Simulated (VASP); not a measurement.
# Se (Im-3m) in VASP: a series of runs, part 3 of 3

VASP 6.6.1.

**5. Single point, PBEsol**

This run uses another cell than the first one, of 15.53 Å³/atom.

File INCAR:

```
PREC     = Accurate       # precision mode
ENCUT    = 500            # plane-wave cutoff, eV
EDIFF    = 1E-6           # SCF threshold, eV
ISMEAR   = 0              # smearing method
SIGMA    = 0.1            # smearing width, eV
LREAL    = F              # projectors in reciprocal space
LASPH    = T              # aspherical terms in the spheres
NELM     = 120            # most SCF steps
ALGO     = Normal         # electronic algorithm
ISIF     = 2              # what is computed and relaxed
LWAVE    = F              # write WAVECAR
LCHARG   = T              # write CHGCAR
GGA      = PS             # functional
LELF     = T              # ELF
LVHAR    = T            
NBANDS   = 9              # bands
GGA_COMPAT= F
```

File KPOINTS:

```
Automatic mesh
0
Gamma
  20 20 20
```

File POSCAR:

```
Se
1.0
   -1.5716578637      1.5716578637      1.5716578637
    1.5716578637     -1.5716578637      1.5716578637
    1.5716578637      1.5716578637     -1.5716578637
Se
1
Direct
    0.0000000000      0.0000000000      0.0000000000
```

Potentials or basis: VASP PAW PBE potentials, release 64 (Se).

Started as:

```sh
> cat potpaw_PBE.64/Se/POTCAR > POTCAR
> mpirun -np 1 vasp_std > vasp.out
```

OUTCAR:

```text
PREC = Accurate
   ENCUT = 500
   EDIFF = 1E-6
   ISMEAR = 0
   LREAL = F
   LASPH = T
   NELM = 120
   ISIF = 2
   GGA = PS

 ion  position               nearest neighbor table
   1  0.000  0.000  0.000-

  LATTYP: Found a body centered cubic cell.
 ALAT       =     3.1433157274

  Lattice vectors:

 A1 = (  -1.5716578637,   1.5716578637,   1.5716578637)
 A2 = (   1.5716578637,  -1.5716578637,   1.5716578637)
 A3 = (   1.5716578637,   1.5716578637,  -1.5716578637)

Analysis of symmetry for initial positions (statically):
=====================================================================
 Subroutine PRICEL returns:
 Original cell was already a primitive cell.

 Routine SETGRP: Setting up the symmetry group for a
 body centered cubic supercell.

 Subroutine GETGRP returns: Found 48 space group operations
 (whereof 48 operations were pure point group operations)
 out of a pool of 48 trial point group operations.

The static configuration has the point symmetry O_h .

Analysis of symmetry for dynamics (positions and initial velocities):
=====================================================================
 Subroutine PRICEL returns:
 Original cell was already a primitive cell.

 Routine SETGRP: Setting up the symmetry group for a
 body centered cubic supercell.

 Subroutine GETGRP returns: Found 48 space group operations
 (whereof 48 operations were pure point group operations)
 out of a pool of 48 trial point group operations.

The dynamic configuration has the point symmetry O_h .

 Subroutine INISYM returns: Found 48 space group operations
 (whereof 48 operations are pure point group operations),
 and found     1 'primitive' translations

----------------------------------------------------------------------------------------

                                     Primitive cell

  volume of cell :      15.5287

  direct lattice vectors                    reciprocal lattice vectors
[... 102 lines left out ...]
   IALGO  =     38    algorithm
   IMIX   =      4    mixing-type and parameters
     AMIX     =   0.40;   BMIX     =  1.00
     AMIX_MAG =   1.60;   BMIX_MAG =  1.00
  volume/ion in A,a.u.               =      15.53       104.79
  Fermi-wavevector in a.u.,A,eV,Ry     =   1.192378  2.253267 19.344287  1.421765
  Thomas-Fermi vector in A             =   2.328417
   LORBIT       =      0    0 simple, 1 ext, 2 COOP (PROOUT), +10 PAW based schemes
   GGA     = PS    functional components
   LHFCALC =     F    Hartree Fock is set to
   AEXX    =    0.0000 exact exchange contribution
   IVDW    =     0    specifies the selected vdW correction
   LEPSILON=     F    determine dielectric tensor
   LRPA    =     F    only Hartree local field effects (RPA)
 non-spin polarized calculation
 Gauss-broadening in eV      SIGMA  =   0.10
  energy-cutoff  :      500.00
  volume of cell :       15.53
 maximum number of plane-waves:       420
   NGX =  9   NGY =  9   NGZ =  9

 number of electron       6.0000000 magnetization

 Free energy of the ion-electron system (eV)
  ---------------------------------------------------
  ext. energy  EPLUGINS =         0.00000000
  ---------------------------------------------------
  free energy    TOTEN  =        -3.10085560 eV

  energy without entropy =       -3.09770776  energy(sigma->0) =       -3.09928168

 E-fermi :   9.1645     XC(G=0): -11.9716

 val. band max:        9.1643776686   @ k =  -0.3500   0.3500   0.1000
 cond. band min:       9.1792117555   @ k =   0.3000   0.0500   0.0500
 fundamental gap:      0.0148340869
 Fermi energy:         9.1645260895

 k-point     1 :       0.0000    0.0000    0.0000
  band No.  band energies     occupation
      1      -9.8716      2.00000
      2      13.7342      0.00000
      3      13.7342      0.00000
      4      13.7342      0.00000
      5      22.1855      0.00000
      6      22.1855      0.00000
      7      22.1855      0.00000
      8      24.4753      0.00000
      9      25.5398      0.00000
[... 265 lines left out ...]
 k-point    24 :       0.2500    0.1000    0.0000
  band No.  band energies     occupation
      1      -7.1951      2.00000
      2       4.9075      2.00000
      3       9.3337      0.01672
      4      11.8758      0.00000
      5      18.1777      0.00000
      6      19.5827      0.00000
      7      23.7766      0.00000
      8      28.0492      0.00000
      9      28.6283      0.00000

 [... further k-points ...]
[... 5 lines left out ...]
  --------------------------------------------------------------------------------------
  -------------------------------------------------------------------------------------
  Total        2.9475020      2.9475020      2.9475020      0.0000000      0.0000000     -0.0000000
  in kB      304.1099785    304.1099785    304.1099785      0.0000000      0.0000000     -0.0000000
  external PRESSURE =     304.1099785 kB  Pullay stress =       0.0000000 kB

 VOLUME and BASIS-vectors are now :
 -----------------------------------------------------------------------------
  energy-cutoff  :      500.00
  volume of cell :       15.53
      direct lattice vectors                 reciprocal lattice vectors
    -1.571657864  1.571657864  1.571657864     0.000000000  0.318135398  0.318135398
     1.571657864 -1.571657864  1.571657864     0.318135398  0.000000000  0.318135398
     1.571657864  1.571657864 -1.571657864     0.318135398  0.318135398  0.000000000

 POSITION                                       TOTAL-FORCE (eV/Angst)
 -----------------------------------------------------------------------------------
      0.00000      0.00000      0.00000         0.000000     -0.000000      0.000000
 -----------------------------------------------------------------------------------
    total drift:                                0.000000      0.000000     -0.000000

  FREE ENERGIE OF THE ION-ELECTRON SYSTEM (eV)
  ---------------------------------------------------
  free  energy   TOTEN  =        -3.1008556019 eV

  energy  without entropy=       -3.0977077562  energy(sigma->0) =       -3.09928168
```

Wall time 18 s (1 thread of Intel Xeon (Emerald Rapids), shared host); peak memory 0.15 GiB.

Results:

- Free energy: -3.1009 eV
- Pressure: 30.4 GPa
- Band gap on the k mesh: zero (bands 3 and 4 overlap by 10.09 eV)

Levels at points of the mesh, in eV from the Fermi level:
```tsv
k point	band 1	band 2	band 3	band 4	band 5	band 6
(0.00, 0.00, 0.00)	-19.04	4.57	4.57	4.57	13.02	13.02
(0.50, 0.00, 0.00)	-13.70	-9.21	0.17	2.93	7.14	7.90
(0.50, 0.50, 0.50)	-9.57	-4.46	-4.46	-4.46	2.54	2.54
```

Caveat: the cell stands under pressure; the PAW data sets were made with another functional, which shifts forces and pressure a little.

**6. Single point, PBEsol**

This run uses another cell than the first one, of 13.21 Å³/atom.

File INCAR:

```
PREC = Accurate
ENCUT = 500
EDIFF = 1E-6
ISMEAR = 0
SIGMA = 0.1
LREAL = False
LASPH = True
NELM = 120
ALGO = Normal
ISIF = 2
LWAVE = False
LCHARG = True
GGA = PS
LELF = True
LVHAR = True
NBANDS = 9
GGA_COMPAT = False
```

File KPOINTS:

```
regular mesh
0
Gamma
  20 20 20
```

File POSCAR:

```
Se
1.0
   -1.4890226182      1.4890226182      1.4890226182
    1.4890226182     -1.4890226182      1.4890226182
    1.4890226182      1.4890226182     -1.4890226182
Se
1
Direct
    0.0000000000      0.0000000000      0.0000000000
```

Potentials or basis: VASP PAW PBE potentials, release 64 (Se).

Started as:

```sh
> cat potpaw_PBE.64/Se/POTCAR > POTCAR
> mpirun -np 1 vasp_std > vasp.out
```

Wall time 19 s (1 thread of Intel Xeon 8481C, shared host); peak memory 0.14 GiB.

The run converged. Its results:

| Property | Result |
| --- | --- |
| Free energy | -2.3678 eV |
| Pressure | 76.1 GPa |
| Band gap on the k mesh | zero (bands 3 and 4 overlap by 12.66 eV) |

Levels at points of the mesh, in eV from the Fermi level:
```csv
k point,band 1,band 2,band 3,band 4,band 5,band 6,band 7,band 8
"(0.00, 0.00, 0.00)",-21.24,5.85,5.85,5.85,13.47,13.47,13.47,17.04
"(0.50, 0.00, 0.00)",-14.52,-11.05,0.30,3.45,7.49,7.60,20.31,22.12
"(0.50, 0.50, 0.50)",-8.88,-5.36,-5.36,-5.36,1.49,1.49,27.79,27.79
```

Caveat: the cell stands under pressure; the PAW data sets were made with another functional, which shifts forces and pressure a little.

**7. Summary**

| task | cell | gap on the mesh (eV) | pressure (GPa) |
| --- | --- | --- | --- |
| relaxation of cell and atoms | relaxed to 250 GPa from a = 2.399 Å, angles 109.5°, 1 atom | none | 249.9 |
| single point | a = 2.337 Å, angles 109.5°, 1 atom | none | 255.1 |
| single point | a = 2.722 Å, angles 109.5°, 1 atom | none | 30.4 |
| single point | a = 2.579 Å, angles 109.5°, 1 atom | none | 76.1 |

Alike in all rows: level PBEsol; potentials or basis VASP PAW PBE potentials, release 64 (Se); no spin polarisation; k mesh 20 × 20 × 20; cutoff (eV) 500; smearing gaussian 0.1 eV.

Caveats: the PAW data sets were made with another functional, which shifts forces and pressure a little; the cell stands under pressure (at least some runs); the cell is relaxed towards a set pressure, so the run minimises the enthalpy, not the energy (at least some runs).

Total energies depend on the potentials used, so only differences within one code and one set of settings carry meaning.

The gap in the log of VASP goes by the Fermi energy; the results here count the filled bands.